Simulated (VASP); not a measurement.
# Mg (P-6m2) in VASP: further runs

Runs on Mg. Level: PBE. Tasks: single point, relaxation of cell and atoms.

All numbers are computed with VASP 6.6.1; they aren't measurements. Logs are shortened: lines on timing, memory, paths and dates and some standing lists are left out, and cuts for length are marked.

### 1 The cell of the first run

The structure is hexagonal, space group P-6m2 (No. 187). The conventional cell has a = 3.166 Å, b = 3.166 Å, c = 13.616 Å, α = 90.00°, β = 90.00°, γ = 120.00°. Mg (site symmetry 3m) has 10 Mg at 3.11 to 3.23 Å within 4.1 Å. Within 4.2 Å of Mg (site symmetry 3m) lie 12 Mg at 3.17 to 3.23 Å. Mg (site symmetry -6m2) has 12 Mg at 3.17 Å within 4.2 Å.

### 2 Single point, PBE

INCAR reads:

```
SYSTEM = Mg
  PREC = Accurate
  ENCUT = 600
  EDIFF = 1E-6
  ISMEAR = 0
  SIGMA = 0.1
  LREAL = .FALSE.
  LASPH = .TRUE.
  NELM = 120
  ALGO = Normal
  ISIF = 2
  LWAVE = .FALSE.
  LCHARG = .FALSE.
  GGA = PE
  NBANDS = 13
  GGA_COMPAT = .FALSE.
```

KPOINTS reads:

```
Automatic mesh
0
G
  6 6 2
  0 0 0
```

POSCAR reads:

```
Mg
1.0
    3.1655043044      0.0000000000      0.0000000000
   -1.5827521522      2.7414071434      0.0000000000
    0.0000000000      0.0000000000     13.6160502168
Mg
5
Direct
    0.0000000000      0.0000000000      0.8859707051
    0.6666666667      0.3333333333      0.6906152891
    0.0000000000      0.0000000000      0.5000000000
    0.6666666667      0.3333333333      0.3093847109
    0.0000000000      0.0000000000      0.1140292949
```

Potentials or basis: VASP PAW PBE potentials, release 64 (Mg).

Command:

```
$ cat potpaw_PBE.64/Mg/POTCAR > POTCAR
$ mpirun -np 1 vasp_std > vasp.out
```

OUTCAR:

```text
SYSTEM = Mg
   PREC = Accurate
   ENCUT = 600
   EDIFF = 1E-6
   ISMEAR = 0
   LREAL = .FALSE.
   LASPH = .TRUE.
   NELM = 120
   ISIF = 2
   GGA = PE

 ion  position               nearest neighbor table
   1  0.000  0.000  0.886-   5 3.11   2 3.23   2 3.23   2 3.23
   2  0.667  0.333  0.691-   3 3.17   3 3.17   3 3.17   1 3.23   1 3.23   1 3.23
   3  0.000  0.000  0.500-   2 3.17   4 3.17   2 3.17   4 3.17   2 3.17   4 3.17
   4  0.667  0.333  0.309-   3 3.17   3 3.17   3 3.17   5 3.23   5 3.23   5 3.23
   5  0.000  0.000  0.114-   1 3.11   4 3.23   4 3.23   4 3.23

  LATTYP: Found a hexagonal cell.
 ALAT       =     3.1655043044
 C/A-ratio  =     4.3013842053

  Lattice vectors:

 A1 = (   3.1655043044,   0.0000000000,   0.0000000000)
 A2 = (  -1.5827521522,   2.7414071434,   0.0000000000)
 A3 = (   0.0000000000,   0.0000000000,  13.6160502168)

Analysis of symmetry for initial positions (statically):
=====================================================================
 Subroutine PRICEL returns:
 Original cell was already a primitive cell.

 Routine SETGRP: Setting up the symmetry group for a
 hexagonal supercell.

 Subroutine GETGRP returns: Found 12 space group operations
 (whereof 12 operations were pure point group operations)
 out of a pool of 24 trial point group operations.

The static configuration has the point symmetry D_3h.

Analysis of symmetry for dynamics (positions and initial velocities):
=====================================================================
 Subroutine PRICEL returns:
 Original cell was already a primitive cell.

 Routine SETGRP: Setting up the symmetry group for a
 hexagonal supercell.

 Subroutine GETGRP returns: Found 12 space group operations
 (whereof 12 operations were pure point group operations)
 out of a pool of 24 trial point group operations.

The dynamic configuration has the point symmetry D_3h.

 Subroutine INISYM returns: Found 12 space group operations
 (whereof 12 operations are pure point group operations),
 and found     1 'primitive' translations

----------------------------------------------------------------------------------------

                                     Primitive cell

  volume of cell :     118.1592

  direct lattice vectors                    reciprocal lattice vectors
     3.165504304  0.000000000  0.000000000     0.315905430  0.182388085  0.000000000
    -1.582752152  2.741407143  0.000000000     0.000000000  0.364776171  0.000000000
[... 94 lines left out ...]
   EFERMI =   0.00;   METHOD = LEGACY
   ISMEAR =     0;   SIGMA  =   0.10  broadening in eV -4-tet -1-fermi 0-gaus
   EFERMI_NEDOS =   21; number of points for ismear=-14 and -15
   IALGO  =     38    algorithm
   IMIX   =      4    mixing-type and parameters
     AMIX     =   0.40;   BMIX     =  1.00
     AMIX_MAG =   1.60;   BMIX_MAG =  1.00
  volume/ion in A,a.u.               =      23.63       159.48
  Fermi-wavevector in a.u.,A,eV,Ry     =   0.718763  1.358265  7.029043  0.516620
  Thomas-Fermi vector in A             =   1.807785
   LORBIT       =      0    0 simple, 1 ext, 2 COOP (PROOUT), +10 PAW based schemes
   GGA     = PE    functional components
   LHFCALC =     F    Hartree Fock is set to
   AEXX    =    0.0000 exact exchange contribution
   IVDW    =     0    specifies the selected vdW correction
   LEPSILON=     F    determine dielectric tensor
   LRPA    =     F    only Hartree local field effects (RPA)
 non-spin polarized calculation
 Gauss-broadening in eV      SIGMA  =   0.10
  energy-cutoff  :      600.00
  volume of cell :      118.16
 maximum number of plane-waves:      3965
 NGX is ok and might be reduce to    28
   NGX = 13   NGY = 13   NGZ = 55

 number of electron      10.0000000 magnetization

 Free energy of the ion-electron system (eV)
  ---------------------------------------------------
  ext. energy  EPLUGINS =         0.00000000
  ---------------------------------------------------
  free energy    TOTEN  =        -7.11547208 eV

  energy without entropy =       -7.10351648  energy(sigma->0) =       -7.10949428

 E-fermi :   2.4928     XC(G=0):  -8.3914

 val. band max:        2.3919276197   @ k =   0.3333   0.3333   0.5000
 cond. band min:       2.5157137493   @ k =   0.3333   0.3333   0.0000
 fundamental gap:      0.1237861295
 Fermi energy:         2.4927575413

 k-point     1 :       0.0000    0.0000    0.0000
  band No.  band energies     occupation
      1      -4.3835      2.00000
      2      -3.6494      2.00000
      3      -3.3785      2.00000
      4      -1.2404      2.00000
      5      -0.9727      2.00000
      6       2.6539      0.02270
      7       2.8865      0.00000
      8       7.9792      0.00000
      9       7.9900      0.00000
     10      13.4598      0.00000
     11      13.7783      0.00000
     12      13.7784      0.00000
     13      13.9539      0.00000
[... 194 lines left out ...]
  band No.  band energies     occupation
      1       2.0947      2.00000
      2       2.1337      2.00000
      3       2.1711      1.99999
      4       2.3416      1.96749
      5       2.3899      1.85418
      6       2.3919      1.84612
      7       3.2932      0.00000
      8       3.6154      0.00000
      9       3.8956      0.00000
     10       3.9484      0.00000
     11       4.5432      0.00000
     12       4.6676      0.00000
     13       6.3904      0.00000

------------------------ aborting loop because EDIFF is reached ----------------------------------------

  FORCE on cell =-STRESS in cart. coord.  units (eV):
  Direction    XX          YY          ZZ          XY          YZ          ZX
  --------------------------------------------------------------------------------------
  -------------------------------------------------------------------------------------
  Total       -0.1288150     -0.1288150     -0.0513649      0.0000000     -0.0000000      0.0000000
  in kB       -1.7466640     -1.7466640     -0.6964816      0.0000000     -0.0000000      0.0000000
  external PRESSURE =      -1.3966032 kB  Pullay stress =       0.0000000 kB

 VOLUME and BASIS-vectors are now :
 -----------------------------------------------------------------------------
  energy-cutoff  :      600.00
  volume of cell :      118.16
      direct lattice vectors                 reciprocal lattice vectors
     3.165504304  0.000000000  0.000000000     0.315905430  0.182388085  0.000000000
    -1.582752152  2.741407143  0.000000000     0.000000000  0.364776171  0.000000000
     0.000000000  0.000000000 13.616050217     0.000000000  0.000000000  0.073442737

 POSITION                                       TOTAL-FORCE (eV/Angst)
 -----------------------------------------------------------------------------------
      0.00000      0.00000     12.06342         0.000000      0.000000     -0.005486
      1.58275      0.91380      9.40345        -0.000000     -0.000000      0.000442
      0.00000      0.00000      6.80803        -0.000000     -0.000000      0.000000
      1.58275      0.91380      4.21260        -0.000000     -0.000000     -0.000442
      0.00000      0.00000      1.55263         0.000000      0.000000      0.005486
 -----------------------------------------------------------------------------------
    total drift:                                0.000000     -0.000000     -0.000000

  FREE ENERGIE OF THE ION-ELECTRON SYSTEM (eV)
  ---------------------------------------------------
  free  energy   TOTEN  =        -7.1154720801 eV

  energy  without entropy=       -7.1035164777  energy(sigma->0) =       -7.10949428
```

OSZICAR:

```text
N       E                     dE             d eps       ncg     rms          rms(c)
DAV:   1     0.590665408803E+01    0.59067E+01   -0.33306E+03   364   0.628E+02
DAV:   2    -0.674717447497E+01   -0.12654E+02   -0.12035E+02   450   0.606E+01
DAV:   3    -0.717532033341E+01   -0.42815E+00   -0.41113E+00   472   0.881E+00
DAV:   4    -0.717958434108E+01   -0.42640E-02   -0.42351E-02   449   0.919E-01
DAV:   5    -0.717962807626E+01   -0.43735E-04   -0.43735E-04   490   0.109E-01    0.157E+00
DAV:   6    -0.715066689500E+01    0.28961E-01   -0.52025E-01   457   0.174E+00    0.995E-01
DAV:   7    -0.712796556973E+01    0.22701E-01   -0.14153E-01   439   0.105E+00    0.718E-01
DAV:   8    -0.711574054507E+01    0.12225E-01   -0.10488E-02   424   0.705E-01    0.554E-02
DAV:   9    -0.711548516218E+01    0.25538E-03   -0.18214E-03   492   0.133E-01    0.231E-02
DAV:  10    -0.711547262203E+01    0.12540E-04   -0.29768E-04   462   0.631E-02    0.771E-03
DAV:  11    -0.711547219030E+01    0.43173E-06   -0.53875E-05   464   0.253E-02    0.176E-03
DAV:  12    -0.711547208015E+01    0.11015E-06   -0.33397E-06   422   0.896E-03
   1 F= -.71154721E+01 E0= -.71094943E+01  d E =-.119556E-01
```

stdout:

```text
POSCAR found type information on POSCAR Mg
 POSCAR found :  1 types and       5 ions
 scaLAPACK will be used
 LDA part: xc-table for (Slater+PW92), standard interpolation
 POSCAR, INCAR and KPOINTS ok, starting setup
 FFT: planning ... GRIDC
 FFT: planning ... GRID_SOFT
 FFT: planning ... GRID
 WAVECAR not read
 entering main loop
```

Run time: 39 s. Hardware: 1 thread of Intel Xeon 6975P-C, shared host; peak memory 0.27 GiB.

What came out:

```
Free energy            : -7.1155 eV
Pressure               : -0.1 GPa
Largest force          : 0.005 eV/Å
Band gap on the k mesh : zero (band 5 reaches 2.67 eV, above the bottom of band 6 at 0.72 eV)
```

Forces in eV/Å, atoms in the order of the input:
```
Mg   0.000  0.000 -0.005
Mg   0.000  0.000  0.000
Mg   0.000  0.000  0.000
Mg   0.000  0.000  0.000
Mg   0.000  0.000  0.005
```

Caveat: the k points lie up to 0.38 Å⁻¹ apart.

[end of part 1 of 2]
